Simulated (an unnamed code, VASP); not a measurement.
Two plane-wave programs on SiC

```
Si C
1.0
     2.61723   -0.00510    0.00707
    -0.01020    5.16821    0.06752
     0.01414    0.06752    5.23091
Si C
4 4
Direct
  0.53127 0.26395 0.22335
  0.47868 0.22673 0.76021
  0.55700 0.77045 0.27400
  0.45696 0.77203 0.72156
  0.00397 0.46642 0.48538
  0.94714 0.52575 0.01697
  0.01403 0.98062 0.52107
  0.01096 0.99405 0.99747
```

Change from the starting cell: CuAu (L1_0) type (P4/mmm, No. 123); cell x4, atoms moved at random (sigma 0.1 Å) and cell strained at random (1.5 %), then relaxed without symmetry.

Alike in both runs: task relaxation of cell and atoms; functional PBE; k mesh 8 × 4 × 4; occupations gaussian, width 0.1 eV; no spin polarisation.

|  | VASP | unnamed code |
| --- | --- | --- |
| version | VASP 6.6.1 | unnamed code |
| potentials or method | VASP PAW PBE potentials, release 64 (Si, C), cutoff 600 eV | scalar-relativistic, plane waves, PAW |
| valence electrons in the cell | 32 | 32 |

VASP gave:

- relaxed volume (Å³/atom): 10.96
- relaxed cell length with the largest relative difference (Å): 6.280

Which values does the unnamed code return?

Relaxed volume (Å³/atom): 10.50; relaxed cell length with the largest relative difference (Å): 5.364.

Noted on VASP's run: the volume moved by over 15 %.

Run times:

|  | VASP | unnamed code |
| --- | --- | --- |
| wall time | not given | 8.2 min |
| run on | 1 core | 1 thread |
| processor | Intel Xeon 6975P-C (Granite Rapids) | AMD EPYC 7R43 (Zen 3) |
| launch command | `mpirun -np 1 vasp_std > vasp.out` | `dft run input.yaml --threads 1 --pin off --max-ram 2560MiB --backend cpu --events-out ev --progress --plain --runs-dir out` |

Each run was timed once on a host shared with other jobs, which can slow it. The unnamed code's time covers its whole relaxation, of 23 steps. The unnamed code was a development build.
